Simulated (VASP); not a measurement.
Input of a VASP 6.6.1 run:

Contents of INCAR:

```
SYSTEM = FePt
  PREC = Accurate
  ENCUT = 520
  EDIFF = 1E-7
  ISMEAR = 0
  SIGMA = 0.05
  LREAL = .FALSE.
  LASPH = .TRUE.
  NELM = 150
  ALGO = Normal
  ISIF = 2
  LWAVE = .FALSE.
  LCHARG = .FALSE.
  ISPIN = 2
  MAGMOM = 3.43 0
  LORBIT = 11
  LMAXMIX = 4
  GGA = PE
  NBANDS = 20
```

KPOINTS

```
Automatic mesh
0
G
  12 12 10
  0 0 0
```

File POSCAR:

```
FePt
1.0
    2.8244220566      0.0000000000      0.0000000000
    0.0000000000      2.8244220566      0.0000000000
    0.0000000000      0.0000000000      3.8690118055
Fe Pt
1 1
Direct
    0.5000000000      0.5000000000      0.5000000000
    0.0000000000      0.0000000000      0.0000000000
```

Potentials or basis: VASP PAW PBE potentials, release 64 (Fe, Pt).

The run is started by

```bash
$ cat potpaw_PBE.64/Fe/POTCAR potpaw_PBE.64/Pt/POTCAR > POTCAR
$ mpirun -np 1 vasp_std > vasp.out
```

Task: What does it give for the pressure?

Result: -15.3 GPa.

Task: What does it give for the net moment?

Result: 3.46 μB per cell.

Task: Estimate the site moments.

Result: Fe +3.11; Pt +0.35 μB.

Stress tensor (GPa, compression positive):
```
-15.38   0.00   0.00
  0.00 -15.38   0.00
  0.00   0.00 -15.27
```

Caveat: the cell stands under tension.

Run time: the PBE single point behind this (2 atoms in its input) took 2.4 min of wall time on one MPI rank of Intel Xeon Platinum 8488C (Sapphire Rapids). The host was shared, so the time is rough.
